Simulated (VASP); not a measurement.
# TiTe2: single point with LDA

The system is TiTe2, a slab with vacuum.

```
CELL_PARAMETERS angstrom
3.76738 0.00000 0.00000
-1.88369 3.26265 0.00000
0.00000 0.00000 31.57399
ATOMIC_POSITIONS crystal
Ti 0.33333 0.66667 0.28504
Te 0.66667 0.33333 0.34085
Te 0.66667 0.33333 0.22924
```

```yaml
Program: VASP 6.6.1
Task: single point
Functional: LDA
Potentials_or_basis: VASP PAW LDA potentials, release 64 (Ti_sv, Te)
Cutoff: 520 eV
k_mesh: 12 × 12 × 1
Occupations: gaussian, width 0.01 eV
Spin: no spin polarisation
Dipole_correction: yes
Further_INCAR_settings: ALGO = Normal; EDIFF = 1e-06; NBANDS = 19
```

- Largest force: 0.294 eV/Å
- Band gap on the k mesh: 0.17 eV (least direct gap 0.55 eV)

Forces on the atoms (eV/Å):
```
Ti   0.000  0.000  0.000
Te   0.000  0.000 -0.294
Te   0.000  0.000  0.294
```

Levels at points of the mesh, in eV from the valence-band top:
| k point | band 9 | band 10 | band 11 | band 12 | band 13 | band 14 | band 15 | band 16 |
| --- | --- | --- | --- | --- | --- | --- | --- | --- |
| (0.00, 0.00, 0.00) | -0.80 | -0.78 | 0.00 | 0.00 | 0.88 | 2.83 | 2.83 | 2.95 |
| (0.50, 0.00, 0.00) | -2.47 | -1.21 | -0.50 | -0.36 | 0.19 | 1.59 | 1.83 | 3.15 |

Wall time 4.4 min on 1 thread of Intel(R) Xeon(R) Platinum 8375C CPU @ 2.90GHz (Ice Lake) (shared host), peak memory 0.42 GiB.

Caveat: spin-orbit coupling is left out, which moves the levels of the heavy elements.
